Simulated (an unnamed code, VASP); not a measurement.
# Si2W in VASP and in the unnamed code

```
Si W
1.0
     4.63541    0.00000    0.00000
    -2.31771    4.01438    0.00000
     0.00000    0.00000    6.33151
Si W
6 3
Direct
  0.85727 0.71453 0.50000
  0.14273 0.85727 0.83333
  0.71453 0.85727 0.16667
  0.14273 0.28547 0.50000
  0.85727 0.14273 0.83333
  0.28547 0.14273 0.16667
  0.00000 0.50000 0.16667
  0.50000 0.50000 0.83333
  0.50000 0.00000 0.50000
```

Alike in both runs: task single point; functional LDA; k mesh 9 × 9 × 6; occupations gaussian, width 0.03 eV; no spin polarisation.

|  | VASP | unnamed code |
| --- | --- | --- |
| version | VASP 6.6.1 | unnamed code |
| potentials or method | VASP PAW LDA potentials, release 64 (Si, W_sv), cutoff 520 eV | scalar-relativistic, plane waves, PAW |
| valence electrons in the cell | 66 | 66 |

```csv
,VASP,unnamed code,unnamed code less VASP
gap on the k mesh at the Fermi level (eV),none,none,-
pressure (GPa),5.8,5.1,-0.66
"traceless stress, the component that is largest in VASP (GPa)",5.66,5.67,+0.003
rms of the force components (eV/Å),1.586,1.588,+0.0020
```

LDA's correlation is that of Perdew and Zunger in VASP and of Perdew and Wang (1992) in the unnamed code. Atom by atom the forces differ by 0.002 eV/Å (rms over components). A gap of «none» marks a metal or a gap that the smearing closes.

Spin-orbit coupling is off throughout.

Cost of the runs:

|  | VASP | unnamed code |
| --- | --- | --- |
| wall time | not given | 18 s |
| run on | 1 core | 4 threads |
| processor | Intel Xeon 6975P-C | Arm Neoverse N1 |
| launch command | `mpirun -np 1 vasp_std > vasp.out` | `dft run input.yaml --threads 4 --pin off --max-ram 8192MiB --backend cpu --events-out ev --progress --plain --runs-dir out` |

Each time is that of a single run on a host shared with other jobs, which can slow it. A time includes anything else that the run computed. The unnamed code was a development build. These times show the scale of the cost.
